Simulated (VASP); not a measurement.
Here is a VASP 6.6.1 calculation.

The input INCAR:

```
PREC = Accurate
ENCUT = 520
EDIFF = 1E-6
ISMEAR = 0
SIGMA = 0.1
LREAL = False
LASPH = True
NELM = 120
ALGO = Normal
ISIF = 2
LWAVE = False
LCHARG = True
LDIPOL = True
IDIPOL = 3
DIPOL = 0.5 0.5 0.500
GGA = PE
IVDW = 12
LELF = True
LVHAR = True
LVACPOTAV = True
NBANDS = 11
GGA_COMPAT = False
NELMDL = -8
```

File KPOINTS:

```
Automatic mesh
0
Gamma
  21 21 1
```

The input POSCAR:

```
C
1.0
    2.3460000000      0.0000000000      0.0000000000
   -1.1730000000      2.0316955973      0.0000000000
    0.0000000000      0.0000000000     28.0000000000
C
2
Direct
    0.3333333333      0.6666666667      0.5127500000
    0.6666666667      0.3333333333      0.4872500000
```

Potentials or basis: VASP PAW PBE potentials, release 64 (C).

Launch:

```console
$ cat potpaw_PBE.64/C/POTCAR > POTCAR
$ mpirun -np 1 vasp_std > vasp.out
```

(1) Predict the largest force.

(2) Predict the dispersion energy per atom.

(3) What does it give for the band gap on the k mesh?

Answers

(1) 9.882 eV/Å.

(2) -0.084 eV.

(3) zero (bands 4 and 5 overlap by 1.55 eV).

The PBE+D3(BJ) single point behind this (2 atoms in its input) took 2.2 min on one MPI rank of Intel Xeon (Emerald Rapids). The host was shared with other jobs, which can slow a run.
